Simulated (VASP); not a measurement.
# B3Pd in VASP: further runs, part 2 of 2

VASP 6.6.1. Earlier steps stand in the parts before.

### 5 Relaxation of cell and atoms, PBE

This run uses another cell than the first one, of 9.91 Å³/atom.

INCAR

```
PREC = Accurate ; ENCUT = 500
EDIFF = 1E-7 ; ISMEAR = 0
SIGMA = 0.2 ; LREAL = F
LASPH = T ; NELM = 120
ALGO = Normal ; ISIF = 3
LWAVE = F ; LCHARG = F
GGA = PE ; IBRION = 2
NSW = 36 ; EDIFFG = -0.08
GGA_COMPAT = F ; NELMIN = 4
```

KPOINTS

```
Automatic mesh
0
Gamma
  5 5 3
```

POSCAR

```
B3Pd
1.0
    3.4385435400      0.0000000000      0.0000000000
    0.0000000000      3.4385435400      0.0000000000
    0.0000000000      0.0000000000      6.7024727100
B Pd
6 2
Direct
    0.0000000000      0.5000000000      0.6496851000
    0.5000000000      0.0000000000      0.6496851000
    0.0000000000      0.5000000000      0.3503149000
    0.5000000000      0.0000000000      0.3503149000
    0.5000000000      0.5000000000      0.3932893400
    0.5000000000      0.5000000000      0.6067106600
    0.5000000000      0.5000000000      0.1477033000
    0.5000000000      0.5000000000      0.8522967000
```

Potentials or basis: VASP PAW PBE potentials, release 64 (B, Pd).

Started as:

```
> cat potpaw_PBE.64/B/POTCAR potpaw_PBE.64/Pd/POTCAR > POTCAR
> mpirun -np 1 vasp_std > vasp.out
```

OUTCAR:

```text
PREC = Accurate
   ENCUT = 500
   EDIFF = 1E-7
   ISMEAR = 0
   LREAL = F
   LASPH = T
   NELM = 120
   ISIF = 3
   GGA = PE
   IBRION = 2
   NSW = 36
   EDIFFG = -0.08
   NELMIN = 4

 ion  position               nearest neighbor table
   1  0.000  0.500  0.650-   6 1.74   6 1.74   3 2.01   8 2.19   8 2.19
   2  0.500  0.000  0.650-   6 1.74   6 1.74   4 2.01   8 2.19   8 2.19
   3  0.000  0.500  0.350-   5 1.74   5 1.74   1 2.01   7 2.19   7 2.19
   4  0.500  0.000  0.350-   5 1.74   5 1.74   2 2.01   7 2.19   7 2.19
   5  0.500  0.500  0.393-   6 1.43   7 1.65   3 1.74   4 1.74   4 1.74   3 1.74
   6  0.500  0.500  0.607-   5 1.43   8 1.65   1 1.74   2 1.74   2 1.74   1 1.74
   7  0.500  0.500  0.148-   5 1.65   8 1.98   3 2.19   4 2.19   4 2.19   3 2.19
   8  0.500  0.500  0.852-   6 1.65   7 1.98   1 2.19   2 2.19   2 2.19   1 2.19

  LATTYP: Found a simple tetragonal cell.
 ALAT       =     3.4385435400
 C/A-ratio  =     1.9492185084

  Lattice vectors:

 A1 = (   3.4385435400,   0.0000000000,   0.0000000000)
 A2 = (   0.0000000000,   3.4385435400,   0.0000000000)
 A3 = (   0.0000000000,   0.0000000000,   6.7024727100)

Analysis of symmetry for initial positions (statically):
=====================================================================
 Subroutine PRICEL returns:
 Original cell was already a primitive cell.

 Routine SETGRP: Setting up the symmetry group for a
 simple tetragonal supercell.

 Subroutine GETGRP returns: Found 16 space group operations
 (whereof 16 operations were pure point group operations)
 out of a pool of 16 trial point group operations.

The static configuration has the point symmetry D_4h.

Analysis of symmetry for dynamics (positions and initial velocities):
=====================================================================
 Subroutine PRICEL returns:
 Original cell was already a primitive cell.

 Routine SETGRP: Setting up the symmetry group for a
 simple tetragonal supercell.

 Subroutine GETGRP returns: Found 16 space group operations
 (whereof 16 operations were pure point group operations)
 out of a pool of 16 trial point group operations.

The dynamic configuration has the point symmetry D_4h.

 Subroutine INISYM returns: Found 16 space group operations
 (whereof 16 operations are pure point group operations),
 and found     1 'primitive' translations

----------------------------------------------------------------------------------------

                                     Primitive cell

  volume of cell :      79.2472

  direct lattice vectors                    reciprocal lattice vectors
     3.438543540  0.000000000  0.000000000     0.290820805  0.000000000  0.000000000
     0.000000000  3.438543540  0.000000000     0.000000000  0.290820805  0.000000000
     0.000000000  0.000000000  6.702472710     0.000000000  0.000000000  0.149198668

  length of vectors
     3.438543540  3.438543540  6.702472710     0.290820805  0.290820805  0.149198668

  position of ions in fractional coordinates (direct lattice)
     0.000000000  0.500000000  0.649685100
     0.500000000  0.000000000  0.649685100
     0.000000000  0.500000000  0.350314900
     0.500000000  0.000000000  0.350314900
     0.500000000  0.500000000  0.393289340
     0.500000000  0.500000000  0.606710660
     0.500000000  0.500000000  0.147703300
     0.500000000  0.500000000  0.852296700

  ion indices of the primitive-cell ions
[... 57 lines left out ...]
   NGXF,Y,Z  is equivalent  to a cutoff of  27.07, 27.07, 24.80 a.u.
 SYSTEM =  unknown system
   PREC   = accura    normal or accurate (medium, high low for compatibility)
   ISTART =      0    job   : 0-new  1-cont  2-samecut
   ICHARG =      2    charge: 1-file 2-atom 10-const
   ISPIN  =      1    spin polarized calculation?
   LNONCOLLINEAR =      F non collinear calculations
   LSORBIT =      F    spin-orbit coupling
   LASPH  =      T    aspherical Exc in radial PAW
   ENCUT  =  500.0 eV  36.75 Ry    6.06 a.u.   6.27  6.27 12.22*2*pi/ulx,y,z
   NELM   =    120;   NELMIN=  4; NELMDL= -5     # of ELM steps
   EDIFF  = 0.1E-06   stopping-criterion for ELM
   LREAL  =      F    real-space projection
   EDIFFG = -.8E-01   stopping-criterion for IOM
   NSW    =     36    number of steps for IOM
   IBRION =      2    ionic relax: 0-MD 1-quasi-New 2-CG
   NFREE  =      1    steps in history (QN), initial steepest desc. (CG)
   ISIF   =      3    stress and relaxation
   ISYM   =      2    0-nonsym 1-usesym 2-fastsym
   POTIM  = 0.5000    time-step for ionic-motion
   TEBEG  =    0.0;   TEEND  =   0.0 temperature during run
   PSTRESS=    0.0 pullay stress
   NELECT =      38.0000    total number of electrons
   NUPDOWN=      -1.0000    fix difference up-down
   EMIN   =  10.00;   EMAX   =-10.00  energy-range for DOS
   EFERMI =   0.00;   METHOD = LEGACY
   ISMEAR =     0;   SIGMA  =   0.20  broadening in eV -4-tet -1-fermi 0-gaus
   EFERMI_NEDOS =   21; number of points for ismear=-14 and -15
   IALGO  =     38    algorithm
   IMIX   =      4    mixing-type and parameters
     AMIX     =   0.40;   BMIX     =  1.00
     AMIX_MAG =   1.60;   BMIX_MAG =  1.00
  volume/ion in A,a.u.               =       9.91        66.85
  Fermi-wavevector in a.u.,A,eV,Ry     =   1.281370  2.421439 22.339540  1.641910
  Thomas-Fermi vector in A             =   2.413744
   LORBIT       =      0    0 simple, 1 ext, 2 COOP (PROOUT), +10 PAW based schemes
   GGA     = PE    functional components
   LHFCALC =     F    Hartree Fock is set to
   AEXX    =    0.0000 exact exchange contribution
   IVDW    =     0    specifies the selected vdW correction
   LEPSILON=     F    determine dielectric tensor
   LRPA    =     F    only Hartree local field effects (RPA)
 conjugate gradient relaxation of ions
 non-spin polarized calculation
 Gauss-broadening in eV      SIGMA  =   0.20
  energy-cutoff  :      500.00
  volume of cell :       79.25
 maximum number of plane-waves:      2032
 NGX is ok and might be reduce to    28
   NGX = 13   NGY = 13   NGZ = 25

--------------------------------------- Ionic step        1  -------------------------------------------

 number of electron      38.0000004 magnetization

 Free energy of the ion-electron system (eV)
  ---------------------------------------------------
  ext. energy  EPLUGINS =         0.00000000
  ---------------------------------------------------
  free energy    TOTEN  =       -33.78372926 eV

  energy without entropy =      -33.71997814  energy(sigma->0) =      -33.75185370

------------------------ aborting loop because EDIFF is reached ----------------------------------------

  FORCE on cell =-STRESS in cart. coord.  units (eV):
  Direction    XX          YY          ZZ          XY          YZ          ZX
  --------------------------------------------------------------------------------------
  -------------------------------------------------------------------------------------
  Total        5.0629765      5.0629765     81.9981232      0.0000000     -0.0000000      0.0000000
  in kB      102.3604960    102.3604960   1657.7933175      0.0000000     -0.0000000      0.0000000
  external PRESSURE =     620.8381031 kB  Pullay stress =       0.0000000 kB
[... 107 lines left out ...]
  FREE ENERGIE OF THE ION-ELECTRON SYSTEM (eV)
  ---------------------------------------------------
  free  energy   TOTEN  =       -40.0144890322 eV

  energy  without entropy=      -39.9843511754  energy(sigma->0) =      -39.99942010

 E-fermi :   3.1757     XC(G=0):  -9.6517

 val. band max:        2.9768427240   @ k =   0.2000   0.0000   0.3333
 cond. band min:       3.1881140618   @ k =   0.4000   0.0000   0.0000
 fundamental gap:      0.2112713379
 Fermi energy:         3.1757494466

 k-point     1 :       0.0000    0.0000    0.0000
  band No.  band energies     occupation
      1      -9.9148      2.00000
      2      -9.4628      2.00000
      3      -2.8546      2.00000
      4      -2.6394      2.00000
      5      -2.6394      2.00000
      6      -2.4839      2.00000
[... 313 lines left out ...]
     23       5.5194      0.00000
     24       6.4664      0.00000

[... ionic steps 4 to 18 ...]

--------------------------------------- Ionic step       19  -------------------------------------------

 number of electron      37.9999972 magnetization

------------------------ aborting loop because EDIFF is reached ----------------------------------------
[... 79 lines left out ...]
--------------------------------------- Ionic step       21  -------------------------------------------

 number of electron      37.9999965 magnetization

 Free energy of the ion-electron system (eV)
  ---------------------------------------------------
  ext. energy  EPLUGINS =         0.00000000
  ---------------------------------------------------
  free energy    TOTEN  =       -47.75424661 eV

  energy without entropy =      -47.71003502  energy(sigma->0) =      -47.73214081

 E-fermi :   6.7699     XC(G=0): -11.7930

 val. band max:        6.7612041464   @ k =   0.4000   0.4000   0.3333
 cond. band min:       7.1224934582   @ k =   0.4000   0.2000   0.0000
 fundamental gap:      0.3612893118
 Fermi energy:         6.7698795816

 k-point     1 :       0.0000    0.0000    0.0000
  band No.  band energies     occupation
      1      -7.9182      2.00000
      2      -7.3434      2.00000
      3      -1.8875      2.00000
      4       0.4588      2.00000
      5       1.9828      2.00000
      6       2.1985      2.00000
[... 348 lines left out ...]
  FREE ENERGIE OF THE ION-ELECTRON SYSTEM (eV)
  ---------------------------------------------------
  free  energy   TOTEN  =       -47.7542466133 eV

  energy  without entropy=      -47.7100350151  energy(sigma->0) =      -47.73214081

 reached required accuracy - stopping structural energy minimisation
```

Wall time 8.5 min (1 thread of Intel Xeon 8481C, shared host); peak memory 0.21 GiB.

What came out:

```
Free energy                           : -47.7542 eV
Relaxed volume                        : 9.82 Å³/atom
Relaxed cell                          : a = 2.805 Å, b = 2.805 Å, c = 9.983 Å, α = 90.00°, β = 90.00°, γ = 90.00°
Space group after relaxing (to 0.1 Å) : P4/mmm (No. 123)
Energy gained by relaxing             : 1746.3 meV/atom
Ionic steps                           : 21
Pressure after relaxing               : 0.4 GPa
Largest force after relaxing          : 0.051 eV/Å
Band gap on the k mesh                : zero (bands 19 and 20 overlap by 1.36 eV)
```

Forces on the atoms (eV/Å):
```
B    0.000  0.000  0.051
B    0.000  0.000  0.051
B    0.000  0.000 -0.051
B    0.000  0.000 -0.051
B    0.000  0.000  0.051
B    0.000  0.000 -0.051
Pd   0.000  0.000 -0.032
Pd   0.000  0.000  0.032
```

Step by step:
| step | energy change (eV) | largest force (eV/Å) | pressure (GPa) | volume (Å³) |
| --- | --- | --- | --- | --- |
| 1 | 0.0000 | 5.6589 | 62.08 | 79.25 |
| 2 | -3.1349 | 16.5173 | -18.83 | 125.78 |
| 3 | -6.2308 | 14.3853 | -3.23 | 98.64 |
| 4 | -8.8895 | 1.0755 | -17.46 | 118.48 |
| 5 | -8.9112 | 1.1337 | -17.36 | 108.56 |
| 6 | -10.9931 | 1.9767 | -2.28 | 92.66 |
| 7 | -11.0867 | 2.3950 | 3.06 | 89.71 |
| 8 | -12.1348 | 2.7633 | 0.09 | 88.06 |
| 9 | -13.7686 | 1.6674 | -7.56 | 82.73 |
| 10 | -13.7528 | 0.8487 | -6.53 | 84.16 |
| 11 | -13.8194 | 0.3145 | -7.20 | 83.56 |
| 12 | -13.8234 | 0.3273 | -7.32 | 83.35 |
| 13 | -13.7562 | 2.1415 | 8.93 | 75.46 |
| 14 | -13.9017 | 0.9238 | -1.10 | 79.85 |
| 15 | -13.9104 | 1.1733 | 3.07 | 77.84 |
| 16 | -13.9416 | 0.4773 | 0.90 | 78.79 |
| 17 | -13.9620 | 0.1361 | -0.50 | 78.93 |
| 18 | -13.9620 | 0.1418 | -0.57 | 78.94 |
| 19 | -13.9671 | 0.1829 | 0.34 | 78.56 |
| 20 | -13.9671 | 0.2079 | 0.47 | 78.50 |
| 21 | -13.9705 | 0.0508 | 0.42 | 78.55 |

Final structure:
```yaml
crystal:
  lattice:
    - [2.80505, 0.00000, 0.00000]
    - [0.00000, 2.80505, 0.00000]
    - [0.00000, 0.00000, 9.98334]
  atoms:
    - { symbol: B, position: [0.00000, 0.50000, 0.68420] }
    - { symbol: B, position: [0.50000, 0.00000, 0.68420] }
    - { symbol: B, position: [0.00000, 0.50000, 0.31580] }
    - { symbol: B, position: [0.50000, 0.00000, 0.31580] }
    - { symbol: B, position: [0.50000, 0.50000, 0.41601] }
    - { symbol: B, position: [0.50000, 0.50000, 0.58399] }
    - { symbol: Pd, position: [0.50000, 0.50000, 0.13592] }
    - { symbol: Pd, position: [0.50000, 0.50000, 0.86408] }
```

Caveat: the k points lie up to 0.45 Å⁻¹ apart in the final cell, too coarse for converged energies and pressures of a metal; a cell axis changed by over 15 % at a fixed basis, so the end point is rough; the relaxation stopped at a loose force limit of 0.08 eV/Å, so its end isn't a converged minimum.

### 6 Overview

| task | cell | k mesh | gap on the mesh (eV) | pressure (GPa) | largest force (eV/Å) |
| --- | --- | --- | --- | --- | --- |
| single point | a = 5.334 Å, angles 133.7, 133.7, 67.6°, 8 atoms, atomic positions A | 5 × 5 × 5 | none | 0.0 | - |
| single point | a = 3.542, b = 3.542, c = 6.213 Å, 8 atoms, atomic positions B | 4 × 4 × 4 | none | 0.1 | 0.03 |
| single point | a = 4.180, b = 4.180, c = 4.505 Å, 8 atoms, atomic positions C | 4 × 4 × 5 | none | 0.3 | - |
| relaxation of cell and atoms | relaxed from a = 3.439, b = 3.439, c = 6.702 Å, 8 atoms, atomic positions D | 5 × 5 × 3 | none | 0.4 | 0.05 |

Alike in all rows: level PBE; potentials or basis VASP PAW PBE potentials, release 64 (B, Pd); no spin polarisation; cutoff (eV) 500; smearing gaussian 0.2 eV.

Caveats: some runs use coarse meshes; a cell axis changed by over 15 % at a fixed basis, so the end point is rough (at least some runs); the relaxation stopped at a loose force limit of 0.08 eV/Å, so its end isn't a converged minimum (at least some runs).

Total energies depend on the potentials used, so only differences within one code and one set of settings carry meaning.

The gap in the log of VASP goes by the Fermi energy; the results here count the filled bands.